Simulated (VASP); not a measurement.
# BrO2 (fluorite type) (Fm-3m) in VASP: notebook

BrO2 (fluorite type) is run at these levels: r2SCAN, PBE; tasks: single point.

Program: VASP 6.6.1. These are calculated values, not measurements. Logs are shortened: lines on timing, memory, paths and dates and some standing lists are left out, and cuts for length are marked.

### Step 1. The cell of the first run

The structure is cubic, space group Fm-3m (No. 225). The conventional cell has a = 5.360 Å, b = 5.360 Å, c = 5.360 Å, α = 90.00°, β = 90.00°, γ = 90.00°. Within 3.1 Å of Br (site symmetry m-3m) lie 8 O at 2.32 Å. O (site symmetry -43m) has 4 Br at 2.32 Å and 6 O at 2.68 Å within 3.1 Å.

### Step 2. Single point, r2SCAN

POSCAR

```
BrO2
1.0
    0.0000000000      2.6798722344      2.6798722344
    2.6798722344      0.0000000000      2.6798722344
    2.6798722344      2.6798722344      0.0000000000
Br O
1 2
Direct
    0.0000000000      0.0000000000      0.0000000000
    0.2500000000      0.2500000000      0.2500000000
    0.7500000000      0.7500000000      0.7500000000
```

INCAR.step1

```
SYSTEM = BrO2
PREC = Accurate
ENCUT = 660
ISMEAR = -1
SIGMA = 0.1
LREAL = .False.
LASPH = .True.
NELM = 120
NBANDS = 16
GGA = PE
ALGO = Normal
EDIFF = 1E-5
LWAVE = .True.
LCHARG = .False.
GGA_COMPAT = .False.
```

INCAR.step2

```
SYSTEM = BrO2
PREC = Accurate
ENCUT = 660
EDIFF = 1E-6
ISMEAR = -1
SIGMA = 0.1
LREAL = .False.
LASPH = .True.
NELM = 120
ALGO = Normal
ISIF = 2
LWAVE = .False.
LCHARG = .False.
METAGGA = R2SCAN
LMIXTAU = .True.
NBANDS = 16
ISTART = 1
GGA_COMPAT = .False.
```

KPOINTS

```
Automatic mesh
0
Gamma
  11 11 11
  0 0 0
```

Potentials or basis: VASP PAW PBE potentials, release 64 (Br, O).

Started as:

```sh
$ cat potpaw_PBE.64/Br/POTCAR potpaw_PBE.64/O/POTCAR > POTCAR
$ cp INCAR.step1 INCAR
$ mpirun -np 1 vasp_std > vasp.out
$ cp INCAR.step2 INCAR
$ mpirun -np 1 vasp_std > vasp.out
```

OUTCAR:

```text
SYSTEM = BrO2
   PREC = Accurate
   ENCUT = 660
   EDIFF = 1E-6
   ISMEAR = -1
   LREAL = .False.
   LASPH = .True.
   NELM = 120
   ISIF = 2
   METAGGA = R2SCAN
   ISTART = 1

 ion  position               nearest neighbor table
   1  0.000  0.000  0.000-   3 2.32   3 2.32   3 2.32   2 2.32   3 2.32   2 2.32   2 2.32   2 2.32

   2  0.250  0.250  0.250-   1 2.32   1 2.32   1 2.32   1 2.32
   3  0.750  0.750  0.750-   1 2.32   1 2.32   1 2.32   1 2.32

  LATTYP: Found a face centered cubic cell.
 ALAT       =     5.3597444688

  Lattice vectors:

 A1 = (   0.0000000000,   2.6798722344,   2.6798722344)
 A2 = (   2.6798722344,   0.0000000000,   2.6798722344)
 A3 = (   2.6798722344,   2.6798722344,   0.0000000000)

Analysis of symmetry for initial positions (statically):
=====================================================================
 Subroutine PRICEL returns:
 Original cell was already a primitive cell.

 Routine SETGRP: Setting up the symmetry group for a
 face centered cubic supercell.

 Subroutine GETGRP returns: Found 48 space group operations
 (whereof 48 operations were pure point group operations)
 out of a pool of 48 trial point group operations.

The static configuration has the point symmetry O_h .

Analysis of symmetry for dynamics (positions and initial velocities):
=====================================================================
 Subroutine PRICEL returns:
 Original cell was already a primitive cell.

 Routine SETGRP: Setting up the symmetry group for a
 face centered cubic supercell.

 Subroutine GETGRP returns: Found 48 space group operations
 (whereof 48 operations were pure point group operations)
 out of a pool of 48 trial point group operations.

The dynamic configuration has the point symmetry O_h .

 Subroutine INISYM returns: Found 48 space group operations
 (whereof 48 operations are pure point group operations),
 and found     1 'primitive' translations

----------------------------------------------------------------------------------------

                                     Primitive cell

  volume of cell :      38.4922

  direct lattice vectors                    reciprocal lattice vectors
     0.000000000  2.679872234  2.679872234    -0.186576059  0.186576059  0.186576059
     2.679872234  0.000000000  2.679872234     0.186576059 -0.186576059  0.186576059
     2.679872234  2.679872234  0.000000000     0.186576059  0.186576059 -0.186576059

  length of vectors
     3.789911659  3.789911659  3.789911659     0.323159214  0.323159214  0.323159214

  position of ions in fractional coordinates (direct lattice)
     0.000000000  0.000000000  0.000000000
     0.250000000  0.250000000  0.250000000
     0.750000000  0.750000000  0.750000000

  ion indices of the primitive-cell ions
   primitive index   ion index
                 1           1
                 2           2
                 3           3

----------------------------------------------------------------------------------------

 KPOINTS: Automatic mesh

Automatic generation of k-mesh.
 Grid dimensions read from file:
 generate k-points for:   11   11   11

 Generating k-lattice:

  Cartesian coordinates                     Fractional coordinates (reciprocal lattice)
    -0.016961460  0.016961460  0.016961460     0.090909091  0.000000000  0.000000000
     0.016961460 -0.016961460  0.016961460     0.000000000  0.090909091  0.000000000
     0.016961460  0.016961460 -0.016961460     0.000000000  0.000000000  0.090909091

  Length of vectors
     0.029378110  0.029378110  0.029378110

  Shift w.r.t. Gamma in fractional coordinates (k-lattice)
     0.000000000  0.000000000  0.000000000

 Subroutine IBZKPT returns following result:
 ===========================================

 Found     56 irreducible k-points:

 Following reciprocal coordinates:
            Coordinates               Weight
  0.000000  0.000000  0.000000      1.000000
  0.090909  0.000000  0.000000      8.000000
  0.181818  0.000000  0.000000      8.000000
  0.272727  0.000000  0.000000      8.000000
  0.363636  0.000000  0.000000      8.000000
  0.454545  0.000000  0.000000      8.000000
[... 16 lines left out ...]
 -0.272727  0.181818  0.000000     24.000000
 -0.181818  0.181818  0.000000     12.000000
 [... further k-points ...]
   k-points           NKPTS =     56   k-points in BZ     NKDIM =     56   number of bands    NBANDS=     16
   number of dos      NEDOS =    301   number of ions     NIONS =      3
   total plane-waves  NPLWV =  32768
   dimension x,y,z NGX =    32 NGY =   32 NGZ =   32
   dimension x,y,z NGXF=    64 NGYF=   64 NGZF=   64
   ions per type =               1   2
   NGX,Y,Z   is equivalent  to a cutoff of  14.04, 14.04, 14.04 a.u.
   NGXF,Y,Z  is equivalent  to a cutoff of  28.07, 28.07, 28.07 a.u.
 SYSTEM =  BrO2
   PREC   = accura    normal or accurate (medium, high low for compatibility)
   ISTART =      1    job   : 0-new  1-cont  2-samecut
   ICHARG =      0    charge: 1-file 2-atom 10-const
   ISPIN  =      1    spin polarized calculation?
   LNONCOLLINEAR =      F non collinear calculations
   LSORBIT =      F    spin-orbit coupling
   LASPH  =      T    aspherical Exc in radial PAW
   ENCUT  =  660.0 eV  48.51 Ry    6.96 a.u.   7.94  7.94  7.94*2*pi/ulx,y,z
   NELM   =    120;   NELMIN=  2; NELMDL=  0     # of ELM steps
   EDIFF  = 0.1E-05   stopping-criterion for ELM
   LREAL  =      F    real-space projection
   EDIFFG = 0.1E-04   stopping-criterion for IOM
   NSW    =      0    number of steps for IOM
   IBRION =     -1    ionic relax: 0-MD 1-quasi-New 2-CG
   NFREE  =      0    steps in history (QN), initial steepest desc. (CG)
   ISIF   =      2    stress and relaxation
   ISYM   =      2    0-nonsym 1-usesym 2-fastsym
   POTIM  = 0.5000    time-step for ionic-motion
   TEBEG  =    0.0;   TEEND  =   0.0 temperature during run
   PSTRESS=    0.0 pullay stress
   NELECT =      19.0000    total number of electrons
   NUPDOWN=      -1.0000    fix difference up-down
   EMIN   =  10.00;   EMAX   =-10.00  energy-range for DOS
   EFERMI =   0.00;   METHOD = LEGACY
   ISMEAR =    -1;   SIGMA  =   0.10  broadening in eV -4-tet -1-fermi 0-gaus
   EFERMI_NEDOS =   21; number of points for ismear=-14 and -15
   IALGO  =     38    algorithm
   IMIX   =      4    mixing-type and parameters
     AMIX     =   0.40;   BMIX     =  1.00
     AMIX_MAG =   1.60;   BMIX_MAG =  1.00
  volume/ion in A,a.u.               =      12.83        86.59
  Fermi-wavevector in a.u.,A,eV,Ry     =   1.293804  2.444936 22.775197  1.673930
  Thomas-Fermi vector in A             =   2.425427
   LORBIT       =      0    0 simple, 1 ext, 2 COOP (PROOUT), +10 PAW based schemes
   METAGGA = R2SCAN    functional components
   LHFCALC =     F    Hartree Fock is set to
   AEXX    =    0.0000 exact exchange contribution
   IVDW    =     0    specifies the selected vdW correction
   LEPSILON=     F    determine dielectric tensor
   LRPA    =     F    only Hartree local field effects (RPA)
 non-spin polarized calculation
  energy-cutoff  :      660.00
  volume of cell :       38.49
 maximum number of plane-waves:      1496
   NGX = 15   NGY = 15   NGZ = 15

 number of electron      18.9999999 magnetization

 Free energy of the ion-electron system (eV)
  ---------------------------------------------------
  ext. energy  EPLUGINS =         0.00000000
  ---------------------------------------------------
  free energy    TOTEN  =       -21.26785489 eV

  energy without entropy =      -21.22584879  energy(sigma->0) =      -21.24685184

 E-fermi :   3.6670     XC(G=0): -11.2397

 val. band max:        3.6379124035   @ k =  -0.4545   0.3636   0.1818
 cond. band min:       3.7100854765   @ k =   0.2727   0.0000   0.0000
 fundamental gap:      0.0721730730
 Fermi energy:         3.6670258163

 k-point     1 :       0.0000    0.0000    0.0000
  band No.  band energies     occupation
      1     -18.1915      2.00000
      2     -14.1806      2.00000
      3     -10.4550      2.00000
      4      -1.2154      2.00000
      5      -1.2154      2.00000
      6      -1.2154      2.00000
[... 8 lines left out ...]
     15      15.3592      0.00000
     16      21.3679      0.00000

 k-point     2 :       0.0909    0.0000    0.0000
  band No.  band energies     occupation
      1     -18.1083      2.00000
      2     -14.2226      2.00000
      3     -10.6203      2.00000
      4      -1.6219      2.00000
      5      -1.4450      2.00000
      6      -1.4450      2.00000
[... 8 lines left out ...]
     15      15.3926      0.00000
     16      21.1603      0.00000

 k-point     3 :       0.1818    0.0000    0.0000
  band No.  band energies     occupation
      1     -17.8635      2.00000
      2     -14.3533      2.00000
      3     -11.0584      2.00000
      4      -1.9978      2.00000
      5      -1.8195      2.00000
      6      -1.8195      2.00000
[... 8 lines left out ...]
     15      15.4793      0.00000
     16      20.7784      0.00000

 k-point     4 :       0.2727    0.0000    0.0000
  band No.  band energies     occupation
      1     -17.4738      2.00000
      2     -14.5892      2.00000
      3     -11.6165      2.00000
      4      -2.1644      2.00000
      5      -2.1463      2.00000
      6      -2.1463      2.00000
[... 8 lines left out ...]
     15      15.5854      0.00000
     16      19.9026      0.00000

 k-point     5 :       0.3636    0.0000    0.0000
  band No.  band energies     occupation
      1     -16.9783      2.00000
      2     -14.9491      2.00000
      3     -12.1046      2.00000
      4      -2.3775      2.00000
      5      -2.3775      2.00000
      6      -2.2068      2.00000
[... 8 lines left out ...]
     15      15.6742      0.00000
     16      18.8241      0.00000

 k-point     6 :       0.4545    0.0000    0.0000
  band No.  band energies     occupation
      1     -16.4979      2.00000
      2     -15.3591      2.00000
      3     -12.3763      2.00000
      4      -2.4962      2.00000
      5      -2.4962      2.00000
      6      -2.2076      2.00000
[... 8 lines left out ...]
     15      15.7217      0.00000
     16      18.0926      0.00000
[... 267 lines left out ...]
 k-point    21 :      -0.4545    0.1818    0.0000
  band No.  band energies     occupation
      1     -16.1338      2.00000
      2     -15.3865      2.00000
      3     -12.9271      2.00000
      4      -2.9959      2.00000
      5      -2.9836      2.00000
      6      -1.8466      2.00000
[... 8 lines left out ...]
     15      17.8139      0.00000
     16      18.1689      0.00000

 k-point    22 :      -0.3636    0.1818    0.0000
  band No.  band energies     occupation
      1     -16.3744      2.00000
      2     -15.2017      2.00000
      3     -12.8085      2.00000
      4      -2.9009      2.00000
      5      -2.7523      2.00000
      6      -2.1216      2.00000
[... 8 lines left out ...]
     15      17.5603      0.00000
     16      18.7322      0.00000

 k-point    23 :      -0.2727    0.1818    0.0000
  band No.  band energies     occupation
      1     -16.8843      2.00000
      2     -14.8556      2.00000
      3     -12.4147      2.00000
      4      -2.7188      2.00000
      5      -2.4157      2.00000
      6      -2.3269      2.00000
[... 8 lines left out ...]
     15      17.1275      0.00000
     16      19.3994      0.00000

 k-point    24 :      -0.1818    0.1818    0.0000
  band No.  band energies     occupation
      1     -17.3415      2.00000
      2     -14.6076      2.00000
      3     -11.8728      2.00000
      4      -2.4552      2.00000
      5      -2.4025      2.00000
      6      -2.0346      2.00000
[... 8 lines left out ...]
     15      16.4479      0.00000
     16      19.9482      0.00000

 [... further k-points ...]

------------------------ aborting loop because EDIFF is reached ----------------------------------------

  FORCE on cell =-STRESS in cart. coord.  units (eV):
  Direction    XX          YY          ZZ          XY          YZ          ZX
  --------------------------------------------------------------------------------------
  -------------------------------------------------------------------------------------
  Total       -1.8857419     -1.8857419     -1.8857419      0.0000000      0.0000000      0.0000000
  in kB      -78.4911283    -78.4911283    -78.4911283      0.0000000      0.0000000      0.0000000
  external PRESSURE =     -78.4911283 kB  Pullay stress =       0.0000000 kB

 VOLUME and BASIS-vectors are now :
 -----------------------------------------------------------------------------
  energy-cutoff  :      660.00
  volume of cell :       38.49
      direct lattice vectors                 reciprocal lattice vectors
     0.000000000  2.679872234  2.679872234    -0.186576059  0.186576059  0.186576059
     2.679872234  0.000000000  2.679872234     0.186576059 -0.186576059  0.186576059
     2.679872234  2.679872234  0.000000000     0.186576059  0.186576059 -0.186576059

 POSITION                                       TOTAL-FORCE (eV/Angst)
 -----------------------------------------------------------------------------------
      0.00000      0.00000      0.00000         0.000000     -0.000000     -0.000000
      1.33994      1.33994      1.33994        -0.000000      0.000000     -0.000000
      4.01981      4.01981      4.01981        -0.000000     -0.000000      0.000000
 -----------------------------------------------------------------------------------
    total drift:                               -0.000000     -0.000000      0.000000

  FREE ENERGIE OF THE ION-ELECTRON SYSTEM (eV)
  ---------------------------------------------------
  free  energy   TOTEN  =       -21.2678548878 eV

  energy  without entropy=      -21.2258487893  energy(sigma->0) =      -21.24685184
```

It took 93 s on 1 thread of Intel Xeon 8481C, shared host; peak memory 0.21 GiB.

What came out:

| Item | Value |
| --- | --- |
| Free energy | -21.2679 eV |
| Pressure | -7.8 GPa |
| Band gap on the k mesh | zero (an odd number of electrons rules out a gap without spin polarisation) |

Caveat: the cell stands under tension; the PAW data sets were made with another functional, which shifts forces and pressure a little; an odd number of electrons without spin polarisation forces a metal; a magnetic or distorted state may lie lower.

(Continued in part 2 of 2.)

The gap in the log of VASP goes by the Fermi energy; the results here count the filled bands.